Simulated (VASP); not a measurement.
# ScAl (P1) in VASP: a series of runs

The runs below take ScAl through single point, with PBEsol.

All numbers are computed with VASP 6.6.1; they aren't measurements. Logs are shortened: lines on timing, memory, paths and dates and some standing lists are left out, and cuts for length are marked.

### 1 The cell of the first run

The typed cell holds 4 atoms: a = 5.813 Å, b = 5.678 Å, c = 3.746 Å, α = 89.73°, β = 89.26°, γ = 135.21°.

### 2 Single point, PBEsol

INCAR reads:

```
PREC = Accurate
ENCUT = 520
EDIFF = 1E-6
ISMEAR = 0
SIGMA = 0.1
LREAL = F
LASPH = T
NELM = 100
ALGO = Normal
ISIF = 2
LWAVE = F
LCHARG = F
GGA = PS
NBANDS = 22
```

KPOINTS reads:

```
Automatic mesh
0
Gamma
  1 1 1
```

POSCAR reads:

```
ScAl
1.0
    2.2780325582     -5.3478610218      0.0368666424
    2.1011380951      5.2749700996      0.0138306946
    0.0441884418     -0.0082734916      3.7459477945
Sc Al
2 2
Direct
    0.8549726645      0.1138260522      0.2464746998
    0.1320592322      0.8601382153      0.7466630200
    0.5729345011      0.3840009570      0.2397095643
    0.4013030673      0.5775290091      0.7558236362
```

Potentials or basis: VASP PAW PBE potentials, release 64 (Sc_sv, Al).

On the command line:

```console
cat potpaw_PBE.64/Sc_sv/POTCAR potpaw_PBE.64/Al/POTCAR > POTCAR
mpirun -np 1 vasp_gam > vasp.out
```

OUTCAR:

```text
PREC = Accurate
   ENCUT = 520
   EDIFF = 1E-6
   ISMEAR = 0
   LREAL = F
   LASPH = T
   NELM = 100
   ISIF = 2
   GGA = PS

 ion  position               nearest neighbor table
   1  0.855  0.114  0.246-   4 2.88   4 2.89   4 2.90   3 2.93   4 3.00   3 3.20   3 3.27   2 3.38
                             2 3.40
   2  0.132  0.860  0.747-   3 2.83   3 2.86   4 2.93   3 2.93   3 3.04   4 3.16   4 3.31   1 3.38
                             1 3.40
   3  0.573  0.384  0.240-   4 2.66   4 2.73   2 2.83   2 2.86   2 2.93   1 2.93   2 3.04   1 3.20
                             1 3.27
   4  0.401  0.578  0.756-   3 2.66   3 2.73   1 2.88   1 2.89   1 2.90   2 2.93   1 3.00   2 3.16
                             2 3.31

  LATTYP: Found a triclinic cell.
 ALAT       =     4.3800706521
 B/A-ratio  =     1.2963381466
 C/A-ratio  =     0.8552870147
 COS(alpha) =     0.0047487946
 COS(beta)  =     0.0234035253
 COS(gamma) =     0.3545375811

  Lattice vectors:

 A1 = (   4.3791706533,  -0.0728909222,   0.0506973370)
 A2 = (   2.1011380951,   5.2749700996,   0.0138306946)
 A3 = (   0.0441884418,  -0.0082734916,   3.7459477945)

Analysis of symmetry for initial positions (statically):
=====================================================================
 Subroutine PRICEL returns:
 Original cell was already a primitive cell.

 Routine SETGRP: Setting up the symmetry group for a
 triclinic supercell.

 Subroutine GETGRP returns: Found  1 space group operations
 (whereof  1 operations were pure point group operations)
 out of a pool of  2 trial point group operations.

The static configuration has the point symmetry C_1 .

Analysis of symmetry for dynamics (positions and initial velocities):
=====================================================================
 Subroutine PRICEL returns:
 Original cell was already a primitive cell.

 Routine SETGRP: Setting up the symmetry group for a
 triclinic supercell.

 Subroutine GETGRP returns: Found  1 space group operations
 (whereof  1 operations were pure point group operations)
 out of a pool of  2 trial point group operations.

The dynamic configuration has the point symmetry C_1 .

 Subroutine INISYM returns: Found  1 space group operations
 (whereof  1 operations are pure point group operations),
 and found     1 'primitive' translations

----------------------------------------------------------------------------------------

                                     Primitive cell

  volume of cell :      87.0928

  direct lattice vectors                    reciprocal lattice vectors
     2.278032558 -5.347861022  0.036866642     0.226882918 -0.090364980 -0.002875971
     2.101138095  5.274970100  0.013830695     0.230013212  0.097961695 -0.002496949
     0.044188442 -0.008273492  3.745947795    -0.003082172  0.000527657  0.266992659

  length of vectors
     5.812951831  5.678052671  3.746217552     0.244233412  0.250017612  0.267010970

  position of ions in fractional coordinates (direct lattice)
     0.854972664  0.113826052  0.246474700
     0.132059232  0.860138215  0.746663020
     0.572934501  0.384000957  0.239709564
     0.401303067  0.577529009  0.755823636

  ion indices of the primitive-cell ions
   primitive index   ion index
                 1           1
                 2           2
                 3           3
                 4           4

----------------------------------------------------------------------------------------

 KPOINTS: Automatic mesh

Automatic generation of k-mesh.
 Grid dimensions read from file:
 generate k-points for:    1    1    1

 Generating k-lattice:

  Cartesian coordinates                     Fractional coordinates (reciprocal lattice)
     0.226882918 -0.090364980 -0.002875971     1.000000000  0.000000000 -0.000000000
     0.230013212  0.097961695 -0.002496949     0.000000000  1.000000000 -0.000000000
    -0.003082172  0.000527657  0.266992659     0.000000000  0.000000000  1.000000000

  Length of vectors
     0.244233412  0.250017612  0.267010970

  Shift w.r.t. Gamma in fractional coordinates (k-lattice)
     0.000000000  0.000000000  0.000000000

 Subroutine IBZKPT returns following result:
 ===========================================

 Found      1 irreducible k-points:

 Following reciprocal coordinates:
            Coordinates               Weight
  0.000000  0.000000  0.000000      1.000000
   k-points           NKPTS =      1   k-points in BZ     NKDIM =      1   number of bands    NBANDS=     22
   number of dos      NEDOS =    301   number of ions     NIONS =      4
   total plane-waves  NPLWV =  56448
   dimension x,y,z NGX =    48 NGY =   42 NGZ =   28
   dimension x,y,z NGXF=    96 NGYF=   84 NGZF=   56
   ions per type =               2   2
   NGX,Y,Z   is equivalent  to a cutoff of  13.73, 12.30, 12.43 a.u.
   NGXF,Y,Z  is equivalent  to a cutoff of  27.46, 24.59, 24.85 a.u.
 SYSTEM =  unknown system
   PREC   = accura    normal or accurate (medium, high low for compatibility)
   ISTART =      0    job   : 0-new  1-cont  2-samecut
   ICHARG =      2    charge: 1-file 2-atom 10-const
   ISPIN  =      1    spin polarized calculation?
   LNONCOLLINEAR =      F non collinear calculations
   LSORBIT =      F    spin-orbit coupling
   LASPH  =      T    aspherical Exc in radial PAW
   ENCUT  =  520.0 eV  38.22 Ry    6.18 a.u.  10.81 10.56  6.97*2*pi/ulx,y,z
   NELM   =    100;   NELMIN=  2; NELMDL= -5     # of ELM steps
   EDIFF  = 0.1E-05   stopping-criterion for ELM
   LREAL  =      F    real-space projection
   EDIFFG = 0.1E-04   stopping-criterion for IOM
   NSW    =      0    number of steps for IOM
   IBRION =     -1    ionic relax: 0-MD 1-quasi-New 2-CG
   NFREE  =      0    steps in history (QN), initial steepest desc. (CG)
   ISIF   =      2    stress and relaxation
   ISYM   =      2    0-nonsym 1-usesym 2-fastsym
   POTIM  = 0.5000    time-step for ionic-motion
   TEBEG  =    0.0;   TEEND  =   0.0 temperature during run
   PSTRESS=    0.0 pullay stress
   NELECT =      28.0000    total number of electrons
   NUPDOWN=      -1.0000    fix difference up-down
   EMIN   =  10.00;   EMAX   =-10.00  energy-range for DOS
   EFERMI =   0.00;   METHOD = LEGACY
   ISMEAR =     0;   SIGMA  =   0.10  broadening in eV -4-tet -1-fermi 0-gaus
   EFERMI_NEDOS =   21; number of points for ismear=-14 and -15
   IALGO  =     38    algorithm
   IMIX   =      4    mixing-type and parameters
     AMIX     =   0.40;   BMIX     =  1.00
     AMIX_MAG =   1.60;   BMIX_MAG =  1.00
  volume/ion in A,a.u.               =      21.77       146.93
  Fermi-wavevector in a.u.,A,eV,Ry     =   1.121502  2.119331 17.112953  1.257767
  Thomas-Fermi vector in A             =   2.258156
   LORBIT       =      0    0 simple, 1 ext, 2 COOP (PROOUT), +10 PAW based schemes
   GGA     = PS    functional components
   LHFCALC =     F    Hartree Fock is set to
   AEXX    =    0.0000 exact exchange contribution
   IVDW    =     0    specifies the selected vdW correction
   LEPSILON=     F    determine dielectric tensor
   LRPA    =     F    only Hartree local field effects (RPA)
 non-spin polarized calculation
 Gauss-broadening in eV      SIGMA  =   0.10
  energy-cutoff  :      520.00
  volume of cell :       87.09
 maximum number of plane-waves:      1170
 NGX is ok and might be reduce to    42
   NGX = 21   NGY = 21   NGZ = 13

 number of electron      28.0000004 magnetization

 Free energy of the ion-electron system (eV)
  ---------------------------------------------------
  ext. energy  EPLUGINS =         0.00000000
  ---------------------------------------------------
  free energy    TOTEN  =       -19.61361669 eV

  energy without entropy =      -19.55056194  energy(sigma->0) =      -19.58208932

 E-fermi :   5.3472     XC(G=0):  -9.8274

 val. band max:        5.2709296047   @ k =   0.0000   0.0000   0.0000
 cond. band min:       5.4235008805   @ k =   0.0000   0.0000   0.0000
 fundamental gap:      0.1525712758
 Fermi energy:         5.3472152335

 k-point     1 :       0.0000    0.0000    0.0000
  band No.  band energies     occupation
      1     -43.9004      2.00000
      2     -43.8792      2.00000
      3     -22.9179      2.00000
      4     -22.7824      2.00000
      5     -22.6282      2.00000
      6     -22.5745      2.00000
[... 14 lines left out ...]
     21       8.2030      0.00000
     22       8.4906      0.00000

------------------------ aborting loop because EDIFF is reached ----------------------------------------

  FORCE on cell =-STRESS in cart. coord.  units (eV):
  Direction    XX          YY          ZZ          XY          YZ          ZX
  --------------------------------------------------------------------------------------
  -------------------------------------------------------------------------------------
  Total        5.3062458      6.5569740    -23.0799081      0.1492549     -0.1625062     -1.4329207
  in kB       97.6147637    120.6234107   -424.5826271      2.7457231     -2.9894975    -26.3602971
  external PRESSURE =     -68.7814843 kB  Pullay stress =       0.0000000 kB

 VOLUME and BASIS-vectors are now :
 -----------------------------------------------------------------------------
  energy-cutoff  :      520.00
  volume of cell :       87.09
      direct lattice vectors                 reciprocal lattice vectors
     2.278032558 -5.347861022  0.036866642     0.226882918 -0.090364980 -0.002875971
     2.101138095  5.274970100  0.013830695     0.230013212  0.097961695 -0.002496949
     0.044188442 -0.008273492  3.745947795    -0.003082172  0.000527657  0.266992659

 POSITION                                       TOTAL-FORCE (eV/Angst)
 -----------------------------------------------------------------------------------
      2.19771     -3.97389      0.95638         0.806915     -1.163919     -0.128161
      2.14110      3.82479      2.81373        -0.998500      1.174652      0.128133
      2.12259     -1.04036      0.92437         0.352624      1.210714     -0.080540
      2.16105      0.89408      2.85406        -0.161039     -1.221448      0.080567
 -----------------------------------------------------------------------------------
    total drift:                                0.000274     -0.000002      0.000614

  FREE ENERGIE OF THE ION-ELECTRON SYSTEM (eV)
  ---------------------------------------------------
  free  energy   TOTEN  =       -19.6136166871 eV

  energy  without entropy=      -19.5505619448  energy(sigma->0) =      -19.58208932
```

Run time: 10 s. Hardware: 1 thread of Oxide Virtual Turin-like, shared host; peak memory 0.17 GiB.

Results:

```
Free energy   : -19.6136 eV
Pressure      : -6.9 GPa
Largest force : 1.547 eV/Å
```

Forces in eV/Å, atoms in the order of the input:
```
Sc   0.807 -1.164 -0.128
Sc  -0.999  1.175  0.128
Al   0.353  1.211 -0.081
Al  -0.161 -1.221  0.081
```

Caveat: the k points lie up to 1.68 Å⁻¹ apart, too coarse for converged energies, forces and pressures; the PAW data sets were made with another functional, which shifts forces and pressure a little.

### 3 Single point, PBEsol

INCAR reads:

```
PREC     = Accurate       # precision mode
ENCUT    = 520            # plane-wave cutoff, eV
EDIFF    = 1E-6           # SCF threshold, eV
ISMEAR   = 0              # smearing method
SIGMA    = 0.1            # smearing width, eV
LREAL    = F              # projectors in reciprocal space
LASPH    = T              # aspherical terms in the spheres
NELM     = 100            # most SCF steps
ALGO     = Fast           # electronic algorithm
ISIF     = 2              # what is computed and relaxed
LWAVE    = F              # write WAVECAR
LCHARG   = F              # write CHGCAR
GGA      = PS             # functional
NBANDS   = 22             # bands
```

KPOINTS reads:

```
regular mesh
0
Gamma
  2 2 2
```

POSCAR is that of step 2.

Potentials or basis: VASP PAW PBE potentials, release 64 (Sc_sv, Al).

On the command line:

```console
cat potpaw_PBE.64/Sc_sv/POTCAR potpaw_PBE.64/Al/POTCAR > POTCAR
mpirun -np 1 vasp_std > vasp.out
```

Run time: 50 s. Hardware: 1 thread of Oxide Virtual Turin-like, shared host; peak memory 0.18 GiB.

It converged, with:

* Free energy: -22.5370 eV
* Pressure: -3.9 GPa
* Largest force: 0.630 eV/Å
* Band gap on the k mesh: zero (bands 14 and 15 overlap by 0.78 eV)

Forces in eV/Å, atoms in the order of the input:
```
Sc   0.238  0.268  0.078
Sc  -0.562 -0.284 -0.024
Al   0.397 -0.026  0.118
Al  -0.073  0.041 -0.172
```

Stress tensor (GPa, compression positive):
```
  2.34   1.78  -1.80
  1.78  -1.50  -0.31
 -1.80  -0.31 -12.52
```

Levels at points of the mesh, in eV from the Fermi level:
| k point | band 9 | band 10 | band 11 | band 12 | band 13 | band 14 | band 15 | band 16 | band 17 | band 18 |
| --- | --- | --- | --- | --- | --- | --- | --- | --- | --- | --- |
| (0.00, 0.00, 0.00) | -7.75 | -3.46 | -1.84 | -0.70 | -0.16 | 0.33 | 1.00 | 1.09 | 1.97 | 2.03 |
| (0.50, 0.00, 0.00) | -6.59 | -4.11 | -2.47 | -2.09 | -0.46 | 0.25 | 1.24 | 1.30 | 1.88 | 2.03 |
| (0.00, 0.50, 0.00) | -6.54 | -4.10 | -2.63 | -2.13 | -0.36 | 0.24 | 1.20 | 1.41 | 1.89 | 2.02 |
| (0.50, 0.50, 0.00) | -7.16 | -5.20 | -0.69 | -0.52 | 0.12 | 0.41 | 0.88 | 1.20 | 1.62 | 1.73 |
| (0.00, 0.00, 0.50) | -5.22 | -5.09 | -1.10 | -1.07 | -0.61 | -0.57 | -0.37 | -0.29 | 2.55 | 2.61 |
| (0.50, 0.00, 0.50) | -4.61 | -4.52 | -1.72 | -1.69 | -0.88 | -0.76 | -0.14 | -0.05 | 2.15 | 2.18 |
| (0.00, 0.50, 0.50) | -4.60 | -4.45 | -1.73 | -1.62 | -0.99 | -0.97 | -0.05 | 0.00 | 2.10 | 2.16 |
| (0.50, 0.50, 0.50) | -4.75 | -4.62 | -2.69 | -2.61 | -0.32 | -0.25 | 0.47 | 0.48 | 1.69 | 1.75 |

Caveat: the k points lie up to 0.84 Å⁻¹ apart, too coarse for converged energies and pressures of a metal; the PAW data sets were made with another functional, which shifts forces and pressure a little.

### 4 Single point, PBEsol

INCAR reads:

```
SYSTEM = ScAl
ALGO = Normal
EDIFF = 1E-6
ENCUT = 520
GGA = PS
ISIF = 2
ISMEAR = 0
LASPH = .True.
LCHARG = .True.
LELF = .True.
LREAL = .False.
LVHAR = .True.
LWAVE = .False.
NBANDS = 22
NELM = 80
PREC = Accurate
SIGMA = 0.1
```

KPOINTS reads:

```
k-points
0
Gamma
  2 2 4
  0 0 0
```

POSCAR is that of step 3.

On the command line:

```console
cat potpaw_PBE.64/Sc_sv/POTCAR potpaw_PBE.64/Al/POTCAR > POTCAR
mpirun -np 1 vasp_std > vasp.out
```

Run time: 50 s. Hardware: 1 thread of Oxide Virtual Turin-like, shared host; peak memory 0.18 GiB.

The run converged. Its results:

| Property | Result |
| --- | --- |
| Free energy | -22.5494 eV |
| Pressure | -3.4 GPa |
| Largest force | 0.619 eV/Å |
| Band gap on the k mesh | zero (bands 14 and 15 overlap by 0.77 eV) |

Forces on the atoms (eV/Å):
```
Sc   0.244  0.154  0.099
Sc  -0.566 -0.163 -0.039
Al   0.429  0.420  0.150
Al  -0.107 -0.411 -0.210
```

Stress tensor (GPa, compression positive):
```
-0.25  1.71 -1.86
 1.71 -4.07 -0.23
-1.86 -0.23 -5.78
```

Levels at points of the mesh, in eV from the Fermi level:
| k point | band 11 | band 12 | band 13 | band 14 | band 15 | band 16 | band 17 | band 18 |
| --- | --- | --- | --- | --- | --- | --- | --- | --- |
| (0.00, 0.00, 0.00) | -1.87 | -0.72 | -0.25 | 0.23 | 0.88 | 1.04 | 1.85 | 1.90 |
| (0.50, 0.00, 0.00) | -2.50 | -2.18 | -0.56 | 0.21 | 1.13 | 1.18 | 1.76 | 1.91 |
| (0.00, 0.50, 0.00) | -2.66 | -2.22 | -0.46 | 0.20 | 1.07 | 1.29 | 1.78 | 1.90 |
| (0.50, 0.50, 0.00) | -0.78 | -0.53 | 0.04 | 0.31 | 0.85 | 1.07 | 1.50 | 1.63 |
| (0.00, 0.00, 0.50) | -1.15 | -1.11 | -0.68 | -0.64 | -0.47 | -0.38 | 2.43 | 2.49 |
| (0.50, 0.00, 0.50) | -1.76 | -1.73 | -0.91 | -0.79 | -0.26 | -0.16 | 2.04 | 2.06 |
| (0.00, 0.50, 0.50) | -1.78 | -1.65 | -1.03 | -1.01 | -0.16 | -0.10 | 1.98 | 2.04 |
| (0.50, 0.50, 0.50) | -2.77 | -2.68 | -0.39 | -0.32 | 0.36 | 0.37 | 1.58 | 1.64 |

Caveat: the k points lie up to 0.77 Å⁻¹ apart, too coarse for converged energies and pressures of a metal; the PAW data sets were made with another functional, which shifts forces and pressure a little.

### 5 Single point, PBEsol

INCAR reads:

```
SYSTEM = ScAl
PREC = Accurate ; ENCUT = 520
EDIFF = 1E-7 ; ISMEAR = 0
SIGMA = 0.1 ; LREAL = .False.
LASPH = .True. ; NELM = 100
ALGO = Normal ; ISIF = 2
LWAVE = .False. ; LCHARG = .False.
GGA = PS ; NBANDS = 22
```

KPOINTS reads:

```
Automatic mesh
0
Gamma
  4 4 4
  0 0 0
```

POSCAR is that of step 4.

Potentials or basis: VASP PAW PBE potentials, release 64 (Sc_sv, Al).

On the command line:

```console
cat potpaw_PBE.64/Sc_sv/POTCAR potpaw_PBE.64/Al/POTCAR > POTCAR
mpirun -np 1 vasp_std > vasp.out
```

OUTCAR:

```text
SYSTEM = ScAl
   PREC = Accurate
   ENCUT = 520
   EDIFF = 1E-7
   ISMEAR = 0
   LREAL = .False.
   LASPH = .True.
   NELM = 100
   ISIF = 2
   GGA = PS

 ion  position               nearest neighbor table
   1  0.855  0.114  0.246-   4 2.88   4 2.89   4 2.90   3 2.93   4 3.00   3 3.20   3 3.27   2 3.38
                             2 3.40
   2  0.132  0.860  0.747-   3 2.83   3 2.86   4 2.93   3 2.93   3 3.04   4 3.16   4 3.31   1 3.38
                             1 3.40
   3  0.573  0.384  0.240-   4 2.66   4 2.73   2 2.83   2 2.86   2 2.93   1 2.93   2 3.04   1 3.20
                             1 3.27
   4  0.401  0.578  0.756-   3 2.66   3 2.73   1 2.88   1 2.89   1 2.90   2 2.93   1 3.00   2 3.16
                             2 3.31

[... 807 lines left out ...]
  -------------------------------------------------------------------------------------
  Total       -0.7703181     -1.7986420     -2.7896339      0.9161262     -0.1556268     -0.9841483
  in kB      -14.1709270    -33.0881801    -51.3186649     16.8532424     -2.8629426    -18.1045903
  external PRESSURE =     -32.8592574 kB  Pullay stress =       0.0000000 kB

 VOLUME and BASIS-vectors are now :
 -----------------------------------------------------------------------------
  energy-cutoff  :      520.00
  volume of cell :       87.09
      direct lattice vectors                 reciprocal lattice vectors
     2.278032558 -5.347861022  0.036866642     0.226882918 -0.090364980 -0.002875971
     2.101138095  5.274970100  0.013830695     0.230013212  0.097961695 -0.002496949
     0.044188442 -0.008273492  3.745947795    -0.003082172  0.000527657  0.266992659

 POSITION                                       TOTAL-FORCE (eV/Angst)
 -----------------------------------------------------------------------------------
      2.19771     -3.97389      0.95638         0.236554      0.096435      0.107279
      2.14110      3.82479      2.81373        -0.548789     -0.102168     -0.047656
      2.12259     -1.04036      0.92437         0.410608      0.386652      0.153639
      2.16105      0.89408      2.85406        -0.098374     -0.380919     -0.213262
 -----------------------------------------------------------------------------------
    total drift:                                0.000012      0.000035      0.000476

  FREE ENERGIE OF THE ION-ELECTRON SYSTEM (eV)
  ---------------------------------------------------
  free  energy   TOTEN  =       -22.5910406331 eV

  energy  without entropy=      -22.5761285851  energy(sigma->0) =      -22.58358461
```

Run time: 2 min. Hardware: 1 thread of Oxide Virtual Turin-like, shared host; peak memory 0.21 GiB.

What came out:

| Item | Value |
| --- | --- |
| Free energy | -22.5910 eV |
| Pressure | -3.3 GPa |
| Largest force | 0.585 eV/Å |
| Band gap on the k mesh | zero (bands 14 and 15 overlap by 1.10 eV) |

Forces in eV/Å, atoms in the order of the input:
```
Sc   0.237  0.096  0.107
Sc  -0.549 -0.102 -0.048
Al   0.411  0.387  0.154
Al  -0.098 -0.381 -0.213
```

Stress tensor (GPa, compression positive):
```
-1.42  1.69 -1.81
 1.69 -3.31 -0.29
-1.81 -0.29 -5.13
```

Caveat: the k points lie up to 0.42 Å⁻¹ apart, too coarse for converged energies and pressures of a metal; the PAW data sets were made with another functional, which shifts forces and pressure a little.

### 6 Overview

| k mesh | gap on the mesh (eV) | pressure (GPa) | largest force (eV/Å) |
| --- | --- | --- | --- |
| 1 × 1 × 1 | - | -6.9 | 1.55 |
| 2 × 2 × 2 | none | -3.9 | 0.63 |
| 2 × 2 × 4 | none | -3.4 | 0.62 |
| 4 × 4 × 4 | none | -3.3 | 0.58 |

Alike in all rows: task single point; level PBEsol; potentials or basis VASP PAW PBE potentials, release 64 (Sc_sv, Al); no spin polarisation; cell as given; cutoff (eV) 520; smearing gaussian 0.1 eV.

Caveats: all runs use coarse meshes; the PAW data sets were made with another functional, which shifts forces and pressure a little.

Total energies depend on the potentials used, so only differences within one code and one set of settings carry meaning.

The gap in the log of VASP goes by the Fermi energy; the results here count the filled bands.